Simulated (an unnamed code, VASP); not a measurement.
**LiMgBe: VASP beside the unnamed code**

```xyz
6
Lattice="3.6181 0.0000 0.0000 0.0000 3.6181 0.0000 0.0000 0.0000 6.0018" Properties=species:S:1:pos:R:3 pbc="T T T"
Mg    0.0000    1.8090    4.6712
Mg    1.8090    0.0000    1.3306
Li    0.0000    1.8090    2.1186
Li    1.8090    0.0000    3.8832
Be    0.0000    0.0000    0.0000
Be    1.8090    1.8090    0.0000
```

Alike in both runs: task single point; functional PBE; k mesh 9 × 9 × 6; occupations fermi-dirac, width 0.024 eV; no spin polarisation.

|  | VASP | unnamed code |
| --- | --- | --- |
| version | VASP 6.6.1 | unnamed code |
| potentials or method | VASP PAW PBE potentials, release 64 (Mg, Li_sv, Be), cutoff 750 eV | PAW plane waves |
| valence electrons in the cell | 14 | 30 |

VASP gave:

| Quantity | Value |
| --- | --- |
| pressure (GPa) | 17.7 |
| traceless stress, the component that is largest in VASP (GPa) | 2.40 |
| rms of the force components (eV/Å) | 0.769 |

Task: Which values does the unnamed code return?

Result: Pressure (GPa): 17.6; traceless stress, the component that is largest in VASP (GPa): 2.41; rms of the force components (eV/Å): 0.763.

Atom by atom the forces differ by 0.007 eV/Å (rms over components). VASP's potentials hold 14 valence electrons a cell and the unnamed code's 30, so a difference there can come from the potentials and not from the codes.
